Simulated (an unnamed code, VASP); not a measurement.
## One calculation of PbSe, two programs

The input INCAR:

```
PREC     = Accurate       # precision mode
ENCUT    = 600            # plane-wave cutoff, eV
EDIFF    = 1E-6           # SCF threshold, eV
ISMEAR   = 0              # smearing method
SIGMA    = 0.02           # smearing width, eV
LREAL    = F              # projectors in reciprocal space
LASPH    = T              # aspherical terms in the spheres
NELM     = 60             # most SCF steps
ALGO     = Normal         # electronic algorithm
ISIF     = 3              # what is computed and relaxed
LWAVE    = F              # write WAVECAR
LCHARG   = F              # write CHGCAR
GGA      = PE             # functional
IBRION   = 2              # ionic algorithm
NSW      = 100            # ionic steps
EDIFFG   = -0.01          # ionic threshold
```

Contents of KPOINTS:

```
Automatic mesh
0
Gamma
  6 6 4
```

File POSCAR:

```
PbSe
1.0
    4.2672174000      0.0000000000      0.0000000000
   -2.1336087000      3.6955186000      0.0000000000
    0.0000000000      0.0000000000      7.9276944000
Pb Se
2 2
Direct
    0.6666667000      0.3333333000      0.2278590000
    0.3333333000      0.6666667000      0.7278590000
    0.0000000000      0.0000000000      0.5219900000
    0.0000000000      0.0000000000      0.0219900000
```

Input for the unnamed code:

```yaml
crystal:
  lattice:
    - [4.2672174, 0.0, 0.0]
    - [-2.1336087, 3.6955186, 0.0]
    - [0.0, 0.0, 7.9276944]
  atoms:
    - { symbol: Pb, position: [0.6666667, 0.3333333, 0.227859] }
    - { symbol: Pb, position: [0.3333333, 0.6666667, 0.727859] }
    - { symbol: Se, position: [0.0, 0.0, 0.52199] }
    - { symbol: Se, position: [0.0, 0.0, 0.02199] }
basis:
  ecutwfc: 420
kpoints:
  mp_grid: { grid: [6, 6, 4] }
hamiltonian:
  xc: pbe
scf:
  occupations: { method: gaussian, width: 0.02 }
output:
  forces: true
  stress: true
  eigenvalues: true
  write_density: true
  write_potential: true
  elf: true
  volumetric_format: npy
relax:
  adjacent_minimum: "off"
  f_tol: 0.01
  max_steps: 80
  cell: { stress_tol: 0.05 }
```

Alike in both runs: task relaxation of cell and atoms; functional PBE; k mesh 6 × 6 × 4; occupations gaussian, width 0.02 eV; no spin polarisation.

|  | VASP | unnamed code |
| --- | --- | --- |
| version | VASP 6.6.1 | unnamed code |
| potentials or method | VASP PAW PBE potentials, release 64 (Pb_d, Se) | scalar-relativistic, plane waves, PAW |
| plane-wave cutoff (eV) | 600 | 420 |
| valence electrons in the cell | 40 | 60 |

|  | VASP | unnamed code | unnamed code less VASP |
| --- | --- | --- | --- |
| gap on the k mesh at the Fermi level, each at its own relaxed structure (eV) | 0.72 | 0.72 | -0.008 |
| relaxed volume (Å³/atom) | 31.25 | 31.25 | 0.000 |
| relaxed length of the cell vector where the two differ most in proportion (Å) | 4.267 | 4.267 | 0.0000 |

VASP's potentials hold 40 valence electrons a cell and the unnamed code's 60, so a difference there can come from the potentials and not from the codes.

Neither program's run includes spin-orbit coupling. Noted on VASP's run: the relaxation stopped at its first step, so nothing moved.

Run times:

|  | unnamed code | VASP |
| --- | --- | --- |
| wall time | 20 s | not given |
| run on | 1 thread | 1 core |
| processor | Arm Neoverse V1 | virtual AMD Turin |
| launch command | `dft run input.yaml --threads 1 --pin off --max-ram 3072MiB --backend cpu --events-out ev --progress --plain --runs-dir out` | `mpirun -np 1 vasp_std > vasp.out` |

Each run was timed once on a shared host, so it is rough. The unnamed code's time covers its whole relaxation, of 2 steps. The unnamed code was a development build. These times show the scale of the cost.
